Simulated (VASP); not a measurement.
# As: single point with PBEsol+D4

As, a sheet with vacuum:

```xyz
2
Lattice="3.5257 0.0000 0.0000 -1.7628 3.0533 0.0000 0.0000 0.0000 26.6000" Properties=species:S:1:pos:R:3 pbc="T T T"
As    0.0000    2.0355    7.0033
As    1.7628    1.0178    8.3967
```

| Quantity | Value |
| --- | --- |
| Program | VASP 6.6.1 |
| Task | single point |
| Functional | PBEsol |
| Dispersion | D4 |
| Potentials or basis | VASP PAW PBE potentials, release 64 (As) |
| Cutoff | 400 eV |
| k mesh | 12 × 12 × 1 |
| Occupations | gaussian, width 0.03 eV |
| Spin | no spin polarisation |
| Dipole correction | yes |
| Further INCAR settings | ALGO = Normal; EDIFF = 1e-06; NBANDS = 12; NELMDL = -8 |

```yaml
Largest_force: 0.119 eV/Å
Band_gap_on_the_k_mesh: 1.43 eV (least direct gap 2.13 eV)
Dispersion_energy_per_atom: -0.119 eV
```

Forces in eV/Å, atoms in the order of the input:
```
As   0.000  0.000 -0.119
As   0.000  0.000  0.119
```

Levels at points of the mesh, in eV from the valence-band top:
```
           k point  band 3  band 4  band 5  band 6  band 7  band 8
(0.00, 0.00, 0.00)   -0.85    0.00    0.00    2.13    3.55    3.55
(0.50, 0.00, 0.00)   -3.71   -2.04   -1.83    1.83    2.94    4.55
```

Run time: 66 s on 1 thread of Intel Xeon 8481C (shared host), peak memory 0.3 GiB.

Caveat: the PAW data sets were made with another functional, which shifts forces and pressure a little.
